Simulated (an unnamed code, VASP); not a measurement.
**Two plane-wave programs on Mg3CO3**

INCAR

```
ALGO = Normal
DIPOL = 0.5 0.5 0.334
EDIFF = 1E-6
ENCUT = 520
GGA = PE
IDIPOL = 3
ISIF = 2
ISMEAR = 0
ISPIN = 2
LASPH = True
LCHARG = False
LDIPOL = True
LORBIT = 11
LREAL = False
LWAVE = False
MAGMOM = 0 0 0 0 0 0 2
NBANDS = 27
NELM = 150
PREC = Accurate
SIGMA = 0.05
```

KPOINTS

```
k-points
0
Gamma
  9 9 1
```

POSCAR

```
Mg3CO3
1.0
    3.0085896345      0.0000000000      0.0000000000
   -1.5042948172      2.6055150530      0.0000000000
    0.0000000000      0.0000000000     23.0789991983
O Mg C
3 3 1
Direct
    0.3333333333      0.6666666667      0.1733177408
    0.0000000000      0.0000000000      0.2797566348
    0.6666666667      0.3333333333      0.3878522578
    0.6666666667      0.3333333333      0.2265371878
    0.3333333333      0.6666666667      0.3281901435
    0.0000000000      0.0000000000      0.4367173425
    0.7777777778     -0.7777777778      0.5060444388
```

Input for the unnamed code:

```yaml
crystal:
  lattice:
    - [3.0085896345, 0.0, 0.0]
    - [-1.5042948172, 2.605515053, 0.0]
    - [0.0, 0.0, 23.0789991983]
  atoms:
    - { symbol: O, position: [0.3333333333, 0.6666666667, 0.1733177408] }
    - { symbol: Mg, position: [0.6666666667, 0.3333333333, 0.2265371878] }
    - { symbol: O, position: [0.0, 0.0, 0.2797566348] }
    - { symbol: Mg, position: [0.3333333333, 0.6666666667, 0.3281901435] }
    - { symbol: O, position: [0.6666666667, 0.3333333333, 0.3878522578] }
    - { symbol: Mg, position: [0.0, 0.0, 0.4367173425] }
    - { symbol: C, position: [0.7777777778, -0.7777777778, 0.5060444388], spin: 2.0 }
basis:
  ecutwfc: 420
kpoints:
  mp_grid: { grid: [9, 9, 1] }
hamiltonian:
  xc: pbe
  pseudopotentials: { kind: paw, paw: { folder: soft_1 } }
scf:
  occupations: { method: gaussian, width: 0.05 }
output:
  forces: true
  eigenvalues: true
  populations: true
magnetization:
  spin_polarized: true
efield:
  axis: 3
  dipole_correction: true
  ramp_width: 0.04
```

Alike in both runs: task single point; functional PBE; k mesh 9 × 9 × 1; occupations gaussian, width 0.05 eV; collinear spin.

```csv
,VASP,unnamed code
version,VASP 6.6.1,unnamed code
potentials or method,"VASP PAW PBE potentials, release 64 (O, Mg, C)","scalar-relativistic, plane waves, PAW"
plane-wave cutoff (eV),520,420
valence electrons in the cell,28,52
```

```tsv
	VASP	unnamed code	unnamed code less VASP
gap on the k mesh at the Fermi level (eV)	none	none	-
rms of the force components (eV/Å)	0.935	0.896	-0.0392
net moment per atom (μB)	0.18	0.29	+0.106
size of the moment on the site where the two differ most (μB)	0.10	0.79	+0.694
```

The net moments are unlike, so the other rows may belong to different states. Site moments also hang on the region over which each program counts them. A gap of «none» marks a metal or a gap that the smearing closes. VASP's potentials hold 28 valence electrons a cell and the unnamed code's 52, so a difference there can come from the potentials and not from the codes. The unnamed code's warnings: vacuum below fermi.

Time and hardware:

- unnamed code: 17 s of wall time on 2 threads of an AMD EPYC 9R45 (Zen 5), started by `dft run input.yaml --threads 2 --pin off --max-ram 6144MiB --backend cpu --events-out ev --progress --plain --runs-dir out`.

Each run was timed once on a host shared with other jobs, which can slow it. A time includes anything else that the run computed. The unnamed code was a development build.
